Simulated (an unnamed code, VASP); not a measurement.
# CoCl3: VASP beside the unnamed code

INCAR

```
  PREC = Accurate
  ENCUT = 520
  EDIFF = 1E-7
  ISMEAR = 0
  SIGMA = 0.05
  LREAL = False
  LASPH = True
  NELM = 150
  ALGO = Normal
  ISIF = 2
  LWAVE = False
  LCHARG = False
  ISPIN = 2
  MAGMOM = 2.74 -0.13 -0.13 -0.13
  LORBIT = 11
  LMAXMIX = 4
  LDAU = True
  LDAUTYPE = 2
  LDAUL = 2 -1
  LDAUU = 3.3 0
  LDAUJ = 0 0
  LDAUPRINT = 1
  GGA = PE
  NBANDS = 27
```

Contents of KPOINTS:

```
Automatic mesh
0
Gamma
  6 6 6
```

The input POSCAR:

```
CoCl3
1.0
    4.8418929931      0.0000000000      0.0000000000
    0.0000000000      4.8418929931      0.0000000000
    0.0000000000      0.0000000000      4.8418929931
Co Cl
1 3
Direct
    0.0000000000      0.0000000000      0.0000000000
    0.5000000000      0.0000000000      0.0000000000
    0.0000000000      0.0000000000      0.5000000000
    0.0000000000      0.5000000000      0.0000000000
```

Input for the unnamed code:

```yaml
crystal:
  lattice:
    - [4.8418929931, 0.0, 0.0]
    - [0.0, 4.8418929931, 0.0]
    - [0.0, 0.0, 4.8418929931]
  atoms:
    - { symbol: Co, position: [0.0, 0.0, 0.0], spin: 2.71 }
    - { symbol: Cl, position: [0.5, 0.0, 0.0] }
    - { symbol: Cl, position: [0.0, 0.0, 0.5] }
    - { symbol: Cl, position: [0.0, 0.5, 0.0] }
basis:
  ecutwfc: 420
  ecutrho_ratio: 4
kpoints:
  mp_grid: { grid: [6, 6, 6] }
hamiltonian:
  xc: pbe
  hubbard:
    sites:
      - { species: Co, l: d, u_eff: 3.3, starting_ns: start.occupation_matrices }
    ns_hold: { iters: 6 }
scf:
  occupations: { method: gaussian, width: 0.05 }
  lower_state_search: "off"
output:
  forces: true
  stress: true
  eigenvalues: true
  populations: true
  hubbard: { sites: [{ species: Co, l: d }] }
  write_density: true
  write_potential: true
  elf: true
  volumetric_format: npy
magnetization:
  spin_polarized: true
```

Alike in both runs: task single point; functional PBE; k mesh 6 × 6 × 6; occupations gaussian, width 0.05 eV; collinear spin; Hubbard terms Co d U = 3.3 eV.

```csv
,VASP,unnamed code
version,VASP 6.6.1,unnamed code
potentials or method,"VASP PAW PBE potentials, release 64 (Co, Cl)","scalar-relativistic, plane waves, PAW"
plane-wave cutoff (eV),520,420
valence electrons in the cell,30,38
```

VASP gave:

| Quantity | Value |
| --- | --- |
| gap on the k mesh at the Fermi level (eV) | none |
| pressure (GPa) | -1.6 |
| net moment per atom (μB) | 0.96 |
| size of the moment on the site where the two differ most (μB) | 2.75 |

Task: Estimate the unnamed code's values.

Result: gap on the k mesh at the Fermi level (eV): none; pressure (GPa): -1.1; net moment per atom (μB): 0.54; size of the moment on the site where the two differ most (μB): 2.49.

The net moments are unlike, so the other rows may belong to different states. Site moments also hang on the region over which each program counts them. The programs project onto different local orbitals, so the same U acts differently, and such runs can settle in different states. A gap of «none» marks a metal or a gap that the smearing closes. VASP's potentials hold 30 valence electrons a cell and the unnamed code's 38, so a difference there can come from the potentials and not from the codes. The unnamed code's warnings: filled band counts differ across k points, symmetry narrowed by occupation matrices, xc potential rough in thin density.

Cost of the runs:

- unnamed code: 15 s of wall time on 2 threads of an Arm Neoverse V2, started by `dft run input.yaml --threads 2 --pin off --max-ram 2662MiB --backend cpu --events-out ev --progress --plain --runs-dir out`.

Each run was timed once on a shared host, so it is rough. A run may also have computed things that aren't shown. The unnamed code was a development build. These times show the scale of the cost.
